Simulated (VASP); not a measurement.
Here is a VASP 6.6.1 calculation.

Contents of INCAR:

```
ALGO = Normal
EDIFF = 1E-7
ENCUT = 520
GGA = CA
ISIF = 2
ISMEAR = 0
LASPH = True
LCHARG = False
LREAL = False
LWAVE = False
NBANDS = 21
NELM = 60
PREC = Accurate
SIGMA = 0.02
```

File KPOINTS:

```
k-points
0
Gamma
  8 8 6
```

File POSCAR:

```
AlGaN2
1.0
    3.3022036549      0.0000000000      0.0000000000
    0.0000000000      3.0685571699      0.0000000000
    0.0000000000      0.0000000000      4.3185652478
Al Ga N
1 1 2
Direct
    0.5000000000      0.5000000000      0.4975880232
    0.0000000000      0.0000000000     -0.0027971979
    0.5000000000      0.0000000000      0.7418833723
    0.0000000000      0.5000000000      0.2633258024
```

Potentials or basis: VASP PAW LDA potentials, release 64 (Al, Ga_d, N).

Launch:

```bash
$ cat potpaw_LDA.64/Al/POTCAR potpaw_LDA.64/Ga_d/POTCAR potpaw_LDA.64/N/POTCAR > POTCAR
$ mpirun -np 1 vasp_std > vasp.out
```

**Question.** Predict the largest force.

**Answer.** 0.323 eV/Å.

**Question.** What does it give for the band gap on the k mesh?

**Answer.** 2.55 eV, direct.

**Question.** What does it give for the pressure?

**Answer.** -4.3 GPa.

Forces on the atoms (eV/Å):
```
Al   0.000  0.000 -0.284
Ga   0.000  0.000 -0.323
N    0.000  0.000  0.302
N    0.000  0.000  0.305
```

Caveat: the cell differs from its parent crystal (uniaxial strain along a: +6.0 %). A k mesh can miss the band edges.

Timing: the LDA single point behind this (4 atoms in its input) took 32 s of wall time on one MPI rank of Intel Xeon Platinum 8559C (Emerald Rapids). The host was shared, so the time is rough.
